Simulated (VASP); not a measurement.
# Br (I4_1/amd) in VASP: notebook, part 2 of 2

VASP 6.6.1.

## 6. Single point, PBE

This run uses another cell than the first one, of 27.89 Å³/atom.

INCAR reads:

```
  PREC = Accurate
  ENCUT = 520
  EDIFF = 1E-6
  ISMEAR = -1
  SIGMA = 0.1
  LREAL = False
  LASPH = True
  NELM = 80
  ALGO = Normal
  ISIF = 2
  LWAVE = False
  LCHARG = False
  GGA = PE
  NBANDS = 14
```

KPOINTS reads:

```
regular mesh
0
Gamma
  13 13 13
```

POSCAR reads:

```
Br
1.0
   -2.7842533495      2.7842533495      1.7989277652
    2.7842533495     -2.7842533495      1.7989277652
    2.7842533495      2.7842533495     -1.7989277652
Br
2
Direct
   -0.3750000000     -0.1250000000     -0.2500000000
    0.3750000000      0.1250000000      0.2500000000
```

Potentials or basis: VASP PAW PBE potentials, release 64 (Br).

Started as:

```bash
> cat potpaw_PBE.64/Br/POTCAR > POTCAR
> mpirun -np 1 vasp_std > vasp.out
```

OUTCAR:

```text
PREC = Accurate
   ENCUT = 520
   EDIFF = 1E-6
   ISMEAR = -1
   LREAL = False
   LASPH = True
   NELM = 80
   ISIF = 2
   GGA = PE

 ion  position               nearest neighbor table
   1  0.625  0.875  0.750-
   2  0.375  0.125  0.250-

  LATTYP: Found a body centered tetragonal cell.
 ALAT       =     5.5685066990
 C/A-ratio  =     0.6461077852

  Lattice vectors:

[... 592 lines left out ...]
     14      14.8454      0.00000

 [... further k-points ...]

------------------------ aborting loop because EDIFF is reached ----------------------------------------

  FORCE on cell =-STRESS in cart. coord.  units (eV):
  Direction    XX          YY          ZZ          XY          YZ          ZX
  --------------------------------------------------------------------------------------
  -------------------------------------------------------------------------------------
  Total        1.1461701      1.1461701      1.1342049     -0.0000000      0.0000000      0.0000000
  in kB       32.9206518     32.9206518     32.5769851     -0.0000000      0.0000000      0.0000000
  external PRESSURE =      32.8060962 kB  Pullay stress =       0.0000000 kB

 VOLUME and BASIS-vectors are now :
 -----------------------------------------------------------------------------
  energy-cutoff  :      520.00
  volume of cell :       55.78
      direct lattice vectors                 reciprocal lattice vectors
    -2.784253350  2.784253350  1.798927765     0.000000000  0.179581359  0.277943345
     2.784253350 -2.784253350  1.798927765     0.179581359  0.000000000  0.277943345
     2.784253350  2.784253350 -1.798927765     0.179581359  0.179581359  0.000000000

 POSITION                                       TOTAL-FORCE (eV/Angst)
 -----------------------------------------------------------------------------------
      2.78425      1.39213      1.34920        -0.000000      0.000000      0.000000
      0.00000      1.39213      0.44973         0.000000     -0.000000     -0.000000
 -----------------------------------------------------------------------------------
    total drift:                                0.000000     -0.000000      0.000000

  FREE ENERGIE OF THE ION-ELECTRON SYSTEM (eV)
  ---------------------------------------------------
  free  energy   TOTEN  =        -2.2918847817 eV

  energy  without entropy=       -2.1928655156  energy(sigma->0) =       -2.24237515
```

OSZICAR:

```text
N       E                     dE             d eps       ncg     rms          rms(c)
DAV:   1     0.749179058697E+02    0.74918E+02   -0.59463E+03  5488   0.846E+02
DAV:   2     0.204234476055E+01   -0.72876E+02   -0.69082E+02  7800   0.151E+02
DAV:   3    -0.230426983946E+01   -0.43466E+01   -0.42926E+01  7318   0.407E+01
DAV:   4    -0.233388639585E+01   -0.29617E-01   -0.29608E-01  6328   0.410E+00
DAV:   5    -0.233408976959E+01   -0.20337E-03   -0.20337E-03  7474   0.337E-01    0.774E+00
DAV:   6    -0.230160381432E+01    0.32486E-01   -0.25480E-02  6922   0.853E-01    0.471E+00
DAV:   7    -0.229239237372E+01    0.92114E-02   -0.46543E-02  7180   0.116E+00    0.227E-01
DAV:   8    -0.229191002886E+01    0.48234E-03   -0.45500E-03  6208   0.360E-01    0.411E-02
DAV:   9    -0.229188026444E+01    0.29764E-04   -0.70328E-05  7114   0.470E-02    0.206E-02
DAV:  10    -0.229188529991E+01   -0.50355E-05   -0.90955E-06  6736   0.193E-02    0.107E-02
DAV:  11    -0.229188478173E+01    0.51818E-06   -0.35870E-06  6782   0.951E-03
   1 F= -.22918848E+01 E0= -.22423751E+01  d E =-.990193E-01
```

stdout:

```text
POSCAR found type information on POSCAR Br
 POSCAR found :  1 types and       2 ions
 scaLAPACK will be used
 LDA part: xc-table for (Slater+PW92), standard interpolation
 POSCAR, INCAR and KPOINTS ok, starting setup
 FFT: planning ... GRIDC
 FFT: planning ... GRID_SOFT
 FFT: planning ... GRID
 WAVECAR not read
 entering main loop
```

Wall time 41 s (1 thread of Intel Xeon 8481C, shared host); peak memory 0.26 GiB.

Results:

```yaml
Free_energy: -2.2919 eV
Pressure: 3.3 GPa
Band_gap_on_the_k_mesh: zero (bands 7 and 8 overlap by 1.84 eV)
```

Levels at points of the mesh, in eV from the Fermi level:
| k point | band 4 | band 5 | band 6 | band 7 | band 8 | band 9 | band 10 | band 11 |
| --- | --- | --- | --- | --- | --- | --- | --- | --- |
| (0.00, 0.00, 0.00) | -3.96 | -0.96 | -0.86 | 0.29 | 0.29 | 5.62 | 6.47 | 9.39 |

Caveat: the cell stands under pressure.

## 7. Single point, PBE (27.89 Å³/atom)

This run uses another cell than the first one, of 27.89 Å³/atom.

INCAR reads:

```
SYSTEM = Br
ALGO = Normal ; EDIFF = 1E-6
ENCUT = 520 ; GGA = PE
ISIF = 2 ; ISMEAR = -1
LASPH = .TRUE. ; LCHARG = .FALSE.
LREAL = .FALSE. ; LWAVE = .FALSE.
NBANDS = 14 ; NELM = 100
PREC = Accurate ; SIGMA = 0.1
```

KPOINTS reads:

```
k-points
0
G
  13 13 13
  0 0 0
```

POSCAR is that of step 6.

Started as:

```bash
> cat potpaw_PBE.64/Br/POTCAR > POTCAR
> mpirun -np 1 vasp_std > vasp.out
```

Run time: 40 s. Hardware: 1 thread of Intel Xeon 8481C, shared host; peak memory 0.26 GiB.

It converged, with:

* Free energy: -2.2919 eV
* Pressure: 3.3 GPa
* Band gap on the k mesh: zero (bands 7 and 8 overlap by 1.84 eV)

Levels at points of the mesh, in eV from the Fermi level:
```csv
k point,band 4,band 5,band 6,band 7,band 8,band 9,band 10,band 11
"(0.00, 0.00, 0.00)",-3.96,-0.96,-0.86,0.29,0.29,5.62,6.47,9.39
```

Caveat: the cell stands under pressure.

## 8. The runs side by side

| cell | gap on the mesh (eV) | pressure (GPa) |
| --- | --- | --- |
| a = 3.828 Å, angles 98.5, 98.5, 134.8°, 2 atoms | none | 41.7 |
| a = 4.016 Å, angles 98.9, 98.9, 133.6°, 2 atoms | none | 20.1 |
| a = 4.183 Å, angles 99.4, 99.4, 132.4°, 2 atoms | none | 9.0 |
| a = 4.329 Å, angles 99.9, 99.9, 130.9°, 2 atoms | none | 3.3 |

Alike in all rows: task single point; level PBE; potentials or basis VASP PAW PBE potentials, release 64 (Br); no spin polarisation; k mesh 13 × 13 × 13; cutoff (eV) 520; smearing fermi-dirac 0.1 eV.

Caveats: the cell stands under pressure.

Absolute energies hang on the potentials; compare differences alone.
